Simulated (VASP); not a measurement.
# HfTi2Ge3: single point with PBE

Crystal: HfTi2Ge3.

```
Hf Ti Ge
1.0
     5.59320    0.00000    0.00000
    -2.79660    4.84385    0.00000
     0.00000    0.00000    4.10172
Hf Ti Ge
1 2 3
Direct
  0.00000 0.00000 0.00000
  0.33333 0.66667 0.50000
  0.66667 0.33333 0.50000
  0.50000 0.00000 0.00000
  0.00000 0.50000 0.00000
  0.50000 0.50000 0.00000
```

The cell was generated, and may not be a known phase.

```json
{"Program": "VASP 6.6.1", "Task": "single point", "Functional": "PBE", "Potentials or basis": "VASP PAW PBE potentials, release 64 (Hf_pv, Ti_sv, Ge_d)", "Cutoff": "500 eV", "k mesh": "4 × 4 × 4", "Occupations": "gaussian, width 0.2 eV", "Spin": "no spin polarisation"}
```

```
Pressure               : 0.4 GPa
Band gap on the k mesh : zero (bands 38 and 39 overlap by 0.14 eV)
```

Stress tensor (GPa, compression positive):
```
0.28 0.00 0.00
0.00 0.28 0.00
0.00 0.00 0.71
```

Levels at points of the mesh, in eV from the Fermi level:
```tsv
k point	band 34	band 35	band 36	band 37	band 38	band 39	band 40	band 41	band 42	band 43
(0.00, 0.00, 0.00)	-1.98	-1.98	-1.97	0.07	0.07	0.37	0.37	0.69	1.42	1.42
(0.50, 0.00, 0.00)	-2.15	-2.11	-1.66	-1.61	-0.82	0.82	1.16	1.17	1.33	1.77
(0.00, 0.00, 0.50)	-1.91	-1.91	-1.23	-1.23	-0.10	0.52	1.42	1.42	1.63	1.71
(0.50, 0.00, 0.50)	-2.28	-1.40	-0.96	-0.78	-0.70	0.23	0.44	0.45	0.89	1.36
```

Run time: 77 s on 1 thread of Intel Xeon 8481C, on a shared host, peak memory 0.25 GiB.

Caveat: the k points lie up to 0.38 Å⁻¹ apart; spin-orbit coupling is left out, which moves the levels of the heavy elements.
